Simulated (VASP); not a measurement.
## WC: single point with r2SCAN

The system is WC.

```
W C
1.0
     0.00000    2.19268    2.19268
     2.19268    0.00000    2.19268
     2.19268    2.19268    0.00000
W C
1 1
Direct
  0.00000 0.00000 0.00000
  0.50000 0.50000 0.50000
```

```
Program                : VASP 6.6.1
Task                   : single point
Functional             : r2SCAN
Potentials or basis    : VASP PAW PBE potentials, release 64 (W_sv, C_h)
Cutoff                 : 1430 eV
k mesh                 : 11 × 11 × 11
Occupations            : fermi-dirac, width 0.1 eV
Spin                   : no spin polarisation
Dipole correction      : no
Further INCAR settings : ALGO = Normal; EDIFF = 1e-06; NBANDS = 16
```

```yaml
Pressure: -3.5 GPa
Band_gap_on_the_k_mesh: zero (bands 9 and 10 overlap by 3.21 eV)
```

Levels at points of the mesh, in eV from the Fermi level:
```
           k point  band 6  band 7  band 8  band 9  band 10  band 11  band 12  band 13
(0.00, 0.00, 0.00)   -2.85   -2.85   -2.85   -1.17    -1.17    -1.17    -1.04    -1.04
```

It took 2.1 min on 1 thread of Intel(R) Xeon(R) 6975P-C (Granite Rapids), with other jobs on the host, peak memory 0.33 GiB.

Caveat: the cell stands under tension; the PAW data sets were made with another functional, which shifts forces and pressure a little; spin-orbit coupling is left out, which moves the levels of the heavy elements.
